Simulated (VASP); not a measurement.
Input of a VASP 6.6.1 run:

File INCAR:

```
PREC     = Accurate       # precision mode
ENCUT    = 600            # plane-wave cutoff, eV
EDIFF    = 1E-7           # SCF threshold, eV
ISMEAR   = 0              # smearing method
SIGMA    = 0.02           # smearing width, eV
LREAL    = False          # projectors in reciprocal space
LASPH    = True           # aspherical terms in the spheres
NELM     = 120            # most SCF steps
ALGO     = Normal         # electronic algorithm
ISIF     = 3              # what is computed and relaxed
LWAVE    = False          # write WAVECAR
LCHARG   = False          # write CHGCAR
IBRION   = 2              # ionic algorithm
NSW      = 70             # ionic steps
EDIFFG   = -0.004         # ionic threshold
PSTRESS  = 40.0         
GGA_COMPAT= False        
NELMIN   = 4
```

File KPOINTS:

```
Automatic mesh
0
Gamma
  18 18 18
```

Contents of POSCAR:

```
C
1.0
    0.0000000000      1.7609152173      1.7609152173
    1.7609152173      0.0000000000      1.7609152173
    1.7609152173      1.7609152173      0.0000000000
C
2
Direct
    0.0000000000      0.0000000000      0.0000000000
    0.2500000000      0.2500000000      0.2500000000
```

Potentials or basis: VASP PAW LDA potentials, release 64 (C).

Run with:

```console
$ cat potpaw_LDA.64/C/POTCAR > POTCAR
$ mpirun -np 1 vasp_std > vasp.out
```

**Question.** What does it give for the space group after relaxing (to 0.1 Å)?

**Answer.** Fd-3m (No. 227).

**Question.** What does it give for the relaxed cell?

**Answer.** a = 2.492 Å, b = 2.492 Å, c = 2.492 Å, α = 60.00°, β = 60.00°, γ = 60.00°.

Final structure:
```xyz
2
Lattice="0.0000 1.7620 1.7620 1.7620 0.0000 1.7620 1.7620 1.7620 0.0000" Properties=species:S:1:pos:R:3 pbc="T T T"
C     0.0000    0.0000    0.0000
C     0.8810    0.8810    0.8810
```

Caveat: the cell is relaxed towards a set pressure, so the run minimises the enthalpy, not the energy.

Cost: the LDA cell relaxation behind this (2 atoms in its input) took 24 s of wall time on one MPI rank of Intel Xeon (Emerald Rapids). The host was shared with other jobs.
